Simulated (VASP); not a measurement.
# GaWSe2N (an interface model) (v_r1.s) in VASP: single point with PBEsol+D4

Aim: the single point of GaWSe2N (an interface model) (v_r1.s) with PBEsol+D4.

Program: VASP 6.6.1. These are calculated values, not measurements. Logs are shortened: lines on timing, memory, paths and dates and some standing lists are left out, and cuts for length are marked.

## (1) The cell of the first run

The cell holds layers of an interface, 5 atoms: a = 3.214 Å, b = 3.214 Å, c = 21.560 Å, α = 90.00°, β = 90.00°, γ = 120.00°.

## (2) Single point, PBEsol+D4

INCAR

```
PREC     = Accurate       # precision mode
ENCUT    = 520            # plane-wave cutoff, eV
EDIFF    = 1E-6           # SCF threshold, eV
ISMEAR   = 0              # smearing method
SIGMA    = 0.04           # smearing width, eV
LREAL    = F              # projectors in reciprocal space
LASPH    = T              # aspherical terms in the spheres
NELM     = 120            # most SCF steps
ALGO     = Normal         # electronic algorithm
ISIF     = 2              # what is computed and relaxed
LWAVE    = F              # write WAVECAR
LCHARG   = F              # write CHGCAR
LDIPOL   = T            
IDIPOL   = 3            
DIPOL    = 0.5 0.5 0.516
GGA      = PS             # functional
IVDW     = 13             # dispersion correction
NBANDS   = 30             # bands
GGA_COMPAT= F            
NELMDL   = -8
```

KPOINTS

```
regular mesh
0
Gamma
  12 12 1
```

POSCAR

```
GaWSe2N
1.0
    3.2137710418      0.0000000000      0.0000000000
   -1.6068855209      2.7832073642      0.0000000000
    0.0000000000      0.0000000000     21.5600000000
Se W Ga N
2 1 1 1
Direct
    0.6666666667      0.3333333333      0.3497724559
    0.6666666667      0.3333333333      0.5067984804
    0.3333333333      0.6666666667      0.4282110258
    0.0000000000      0.0000000000      0.6477791884
    0.3333333333      0.6666666667      0.6490715025
```

Potentials or basis: VASP PAW PBE potentials, release 64 (Se, W_sv, Ga_d, N).

Started as:

```bash
$ cat potpaw_PBE.64/Se/POTCAR potpaw_PBE.64/W_sv/POTCAR potpaw_PBE.64/Ga_d/POTCAR potpaw_PBE.64/N/POTCAR > POTCAR
$ mpirun -np 1 vasp_std > vasp.out
```

OUTCAR:

```text
PREC = Accurate
   ENCUT = 520
   EDIFF = 1E-6
   ISMEAR = 0
   LREAL = F
   LASPH = T
   NELM = 120
   ISIF = 2
   GGA = PS
   IVDW = 13
   NELMDL = -8

 ion  position               nearest neighbor table
   1  0.667  0.333  0.350-   3 2.51   3 2.51   3 2.51
   2  0.667  0.333  0.507-   3 2.51   3 2.51   3 2.51
   3  0.333  0.667  0.428-   1 2.51   1 2.51   1 2.51   2 2.51   2 2.51   2 2.51
   4  0.000  0.000  0.648-   5 1.86   5 1.86   5 1.86
   5  0.333  0.667  0.649-   4 1.86   4 1.86   4 1.86

  LATTYP: Found a hexagonal cell.
 ALAT       =     3.2137710418
 C/A-ratio  =     6.7086297436

  Lattice vectors:

 A1 = (   3.2137710418,   0.0000000000,   0.0000000000)
 A2 = (  -1.6068855209,   2.7832073642,   0.0000000000)
 A3 = (   0.0000000000,   0.0000000000,  21.5600000000)

Analysis of symmetry for initial positions (statically):
=====================================================================
 Subroutine PRICEL returns:
 Original cell was already a primitive cell.

 Routine SETGRP: Setting up the symmetry group for a
 hexagonal supercell.

 Subroutine GETGRP returns: Found  6 space group operations
 (whereof  6 operations were pure point group operations)
 out of a pool of 24 trial point group operations.

The static configuration has the point symmetry C_3v.

Analysis of symmetry for dynamics (positions and initial velocities):
=====================================================================
 Subroutine PRICEL returns:
 Original cell was already a primitive cell.

 Routine SETGRP: Setting up the symmetry group for a
 hexagonal supercell.

 Subroutine GETGRP returns: Found  6 space group operations
 (whereof  6 operations were pure point group operations)
 out of a pool of 24 trial point group operations.

The dynamic configuration has the point symmetry C_3v.

 Subroutine INISYM returns: Found  6 space group operations
 (whereof  6 operations are pure point group operations),
 and found     1 'primitive' translations

----------------------------------------------------------------------------------------

                                     Primitive cell

  volume of cell :     192.8454

  direct lattice vectors                    reciprocal lattice vectors
     3.213771042  0.000000000  0.000000000     0.311160934  0.179648849  0.000000000
    -1.606885521  2.783207364  0.000000000     0.000000000  0.359297698  0.000000000
     0.000000000  0.000000000 21.560000000     0.000000000  0.000000000  0.046382189

  length of vectors
     3.213771042  3.213771042 21.560000000     0.359297698  0.359297698  0.046382189

  position of ions in fractional coordinates (direct lattice)
     0.666666667  0.333333333  0.349772456
     0.666666667  0.333333333  0.506798480
     0.333333333  0.666666667  0.428211026
     0.000000000  0.000000000  0.647779188
     0.333333333  0.666666667  0.649071502

  ion indices of the primitive-cell ions
   primitive index   ion index
                 1           1
                 2           2
                 3           3
                 4           4
                 5           5

----------------------------------------------------------------------------------------

 KPOINTS: regular mesh

Automatic generation of k-mesh.
 Grid dimensions read from file:
 generate k-points for:   12   12    1

 Generating k-lattice:

  Cartesian coordinates                     Fractional coordinates (reciprocal lattice)
     0.025930078  0.014970737  0.000000000     0.083333333 -0.000000000  0.000000000
     0.000000000  0.029941475  0.000000000     0.000000000  0.083333333  0.000000000
     0.000000000  0.000000000  0.046382189     0.000000000  0.000000000  1.000000000

  Length of vectors
     0.029941475  0.029941475  0.046382189

  Shift w.r.t. Gamma in fractional coordinates (k-lattice)
     0.000000000  0.000000000  0.000000000

 Subroutine IBZKPT returns following result:
 ===========================================

 Found     19 irreducible k-points:

 Following reciprocal coordinates:
            Coordinates               Weight
  0.000000  0.000000  0.000000      1.000000
  0.083333 -0.000000  0.000000      6.000000
  0.166667  0.000000  0.000000      6.000000
  0.250000  0.000000  0.000000      6.000000
  0.333333 -0.000000  0.000000      6.000000
  0.416667  0.000000  0.000000      6.000000
[... 11 lines left out ...]
  0.333333  0.250000  0.000000     12.000000
  0.333333  0.333333  0.000000      2.000000
   k-points           NKPTS =     19   k-points in BZ     NKDIM =     19   number of bands    NBANDS=     30
   number of dos      NEDOS =    301   number of ions     NIONS =      5
   total plane-waves  NPLWV =  92160
   dimension x,y,z NGX =    24 NGY =   24 NGZ =  160
   dimension x,y,z NGXF=    48 NGYF=   48 NGZF=  320
   ions per type =               2   1   1   1
   NGX,Y,Z   is equivalent  to a cutoff of  12.42, 12.42, 12.34 a.u.
   NGXF,Y,Z  is equivalent  to a cutoff of  24.83, 24.83, 24.67 a.u.
 SYSTEM =  unknown system
   PREC   = accura    normal or accurate (medium, high low for compatibility)
   ISTART =      0    job   : 0-new  1-cont  2-samecut
   ICHARG =      2    charge: 1-file 2-atom 10-const
   ISPIN  =      1    spin polarized calculation?
   LNONCOLLINEAR =      F non collinear calculations
   LSORBIT =      F    spin-orbit coupling
   LASPH  =      T    aspherical Exc in radial PAW
   ENCUT  =  520.0 eV  38.22 Ry    6.18 a.u.   5.98  5.98 40.09*2*pi/ulx,y,z
   NELM   =    120;   NELMIN=  2; NELMDL= -8     # of ELM steps
   EDIFF  = 0.1E-05   stopping-criterion for ELM
   LREAL  =      F    real-space projection
   EDIFFG = 0.1E-04   stopping-criterion for IOM
   NSW    =      0    number of steps for IOM
   IBRION =     -1    ionic relax: 0-MD 1-quasi-New 2-CG
   NFREE  =      0    steps in history (QN), initial steepest desc. (CG)
   ISIF   =      2    stress and relaxation
   ISYM   =      2    0-nonsym 1-usesym 2-fastsym
   POTIM  = 0.5000    time-step for ionic-motion
   TEBEG  =    0.0;   TEEND  =   0.0 temperature during run
   PSTRESS=    0.0 pullay stress
   NELECT =      44.0000    total number of electrons
   NUPDOWN=      -1.0000    fix difference up-down
   EMIN   =  10.00;   EMAX   =-10.00  energy-range for DOS
   EFERMI =   0.00;   METHOD = LEGACY
   ISMEAR =     0;   SIGMA  =   0.04  broadening in eV -4-tet -1-fermi 0-gaus
   EFERMI_NEDOS =   21; number of points for ismear=-14 and -15
   IALGO  =     38    algorithm
   IMIX   =      4    mixing-type and parameters
     AMIX     =   0.40;   BMIX     =  1.00
     AMIX_MAG =   1.60;   BMIX_MAG =  1.00
  volume/ion in A,a.u.               =      38.57       260.28
  Fermi-wavevector in a.u.,A,eV,Ry     =   1.000359  1.890405 13.615602  1.000719
  Thomas-Fermi vector in A             =   2.132710
   LORBIT       =      0    0 simple, 1 ext, 2 COOP (PROOUT), +10 PAW based schemes
   GGA     = PS    functional components
   LHFCALC =     F    Hartree Fock is set to
   AEXX    =    0.0000 exact exchange contribution
   IVDW    =    13    specifies the selected vdW correction
   LEPSILON=     F    determine dielectric tensor
   LRPA    =     F    only Hartree local field effects (RPA)
 non-spin polarized calculation
 Gauss-broadening in eV      SIGMA  =   0.04
  energy-cutoff  :      520.00
  volume of cell :      192.85
 maximum number of plane-waves:      5280
 NGX is ok and might be reduce to    24
   NGX = 11   NGY = 11   NGZ = 81

 dipolmoment           0.000000      0.000000     -0.000043 electrons x Angstroem

 number of electron      43.9999990 magnetization

 dipolmoment           0.000000      0.000000      0.000461 electrons x Angstroem

 Free energy of the ion-electron system (eV)
  ---------------------------------------------------
  ext. energy  EPLUGINS =         0.00000000
  ---------------------------------------------------
  free energy    TOTEN  =       -35.49595909 eV

  energy without entropy =      -35.49595909  energy(sigma->0) =      -35.49595909

 E-fermi :  -0.0998     XC(G=0):  -5.3682

 val. band max:       -0.4590800323   @ k =   0.3333   0.3333   0.0000
 cond. band min:       1.1859929816   @ k =   0.1667   0.1667   0.0000
 fundamental gap:      1.6450730139
 Fermi energy:        -0.0998429642

 k-point     1 :       0.0000    0.0000    0.0000
  band No.  band energies     occupation
      1     -74.2983      2.00000
      2     -38.6091      2.00000
      3     -38.3960      2.00000
      4     -38.3960      2.00000
      5     -16.1026      2.00000
      6     -15.5196      2.00000
[... 22 lines left out ...]
     29       4.3684      0.00000
     30       5.1377      0.00000

 k-point     2 :       0.0833   -0.0000    0.0000
  band No.  band energies     occupation
      1     -74.2973      2.00000
      2     -38.6052      2.00000
      3     -38.4165      2.00000
      4     -38.4007      2.00000
      5     -16.0471      2.00000
      6     -15.4055      2.00000
[... 22 lines left out ...]
     29       4.5273      0.00000
     30       5.4889      0.00000

 k-point     3 :       0.1667    0.0000    0.0000
  band No.  band energies     occupation
      1     -74.2946      2.00000
      2     -38.5944      2.00000
      3     -38.4723      2.00000
      4     -38.4138      2.00000
      5     -15.9003      2.00000
      6     -15.0762      2.00000
[... 22 lines left out ...]
     29       4.8978      0.00000
     30       5.8467      0.00000

 k-point     4 :       0.2500    0.0000    0.0000
  band No.  band energies     occupation
      1     -74.2909      2.00000
      2     -38.5796      2.00000
      3     -38.5477      2.00000
      4     -38.4315      2.00000
      5     -15.7167      2.00000
      6     -14.5753      2.00000
[... 451 lines left out ...]
     29       6.2250      0.00000
     30       6.9813      0.00000

 k-point    18 :       0.3333    0.2500    0.0000
  band No.  band energies     occupation
      1     -74.2823      2.00000
      2     -38.6437      2.00000
      3     -38.5539      2.00000
      4     -38.5446      2.00000
      5     -15.3688      2.00000
      6     -14.1458      2.00000
[... 22 lines left out ...]
     29       6.2597      0.00000
     30       7.0565      0.00000

 k-point    19 :       0.3333    0.3333    0.0000
  band No.  band energies     occupation
      1     -74.2818      2.00000
      2     -38.6195      2.00000
      3     -38.5906      2.00000
      4     -38.5426      2.00000
      5     -15.3493      2.00000
      6     -14.1483      2.00000
[... 22 lines left out ...]
     29       6.1725      0.00000
     30       7.2471      0.00000

------------------------ aborting loop because EDIFF is reached ----------------------------------------

 vacuum level on the upper side and lower side of the slab       (xc-potential included)         0.000        -0.014

  DFT-D4 for vdW energy calculation

  Edisp (eV):   -0.99391

  FORCE on cell =-STRESS in cart. coord.  units (eV):
  Direction    XX          YY          ZZ          XY          YZ          ZX
  --------------------------------------------------------------------------------------
  -------------------------------------------------------------------------------------
  Total      -0.27167    -0.27167     0.19253    -0.00000     0.00000     0.00000
  in kB      -2.25704    -2.25704     1.59952    -0.00000     0.00000     0.00000
  external pressure =       -0.97 kB  Pullay stress =        0.00 kB

 VOLUME and BASIS-vectors are now :
 -----------------------------------------------------------------------------
  energy-cutoff  :      520.00
  volume of cell :      192.85
      direct lattice vectors                 reciprocal lattice vectors
     3.213771042  0.000000000  0.000000000     0.311160934  0.179648849  0.000000000
    -1.606885521  2.783207364  0.000000000     0.000000000  0.359297698  0.000000000
     0.000000000  0.000000000 21.560000000     0.000000000  0.000000000  0.046382189

 POSITION                                       TOTAL-FORCE (eV/Angst)
 -----------------------------------------------------------------------------------
      1.60689      0.92774      7.54109         0.000000     -0.000000     -0.062864
      1.60689      0.92774     10.92658        -0.000000     -0.000000      0.062497
     -0.00000      1.85547      9.23223         0.000000     -0.000000     -0.000953
      0.00000      0.00000     13.96612        -0.000000      0.000000      0.002194
     -0.00000      1.85547     13.99398         0.000000     -0.000000     -0.000875
 -----------------------------------------------------------------------------------
    total drift:                                0.000007     -0.000002     -0.001080

  FREE ENERGIE OF THE ION-ELECTRON SYSTEM (eV)
  ---------------------------------------------------
  free  energy   TOTEN  =       -36.4898676571 eV

  energy  without entropy=      -36.4898676571  energy(sigma->0) =      -36.48986766

 vacuum level on the upper side and lower side of the slab         4.659         4.648
```

Wall time 5.5 min (1 thread of Intel Xeon 8259CL, shared host); peak memory 0.37 GiB.

What came out:

```
Free energy                : -36.4899 eV
Largest force              : 0.063 eV/Å
Band gap on the k mesh     : 1.65 eV, indirect (least direct gap 1.97 eV)
Dispersion energy per atom : -0.199 eV
```

Forces in eV/Å, atoms in the order of the input:
```
Se   0.000  0.000 -0.063
Se   0.000  0.000  0.062
W    0.000  0.000 -0.001
Ga   0.000  0.000  0.002
N    0.000  0.000 -0.001
```

Caveat: the PAW data sets were made with another functional, which shifts forces and pressure a little; spin-orbit coupling is left out, which moves the levels of the heavy elements.
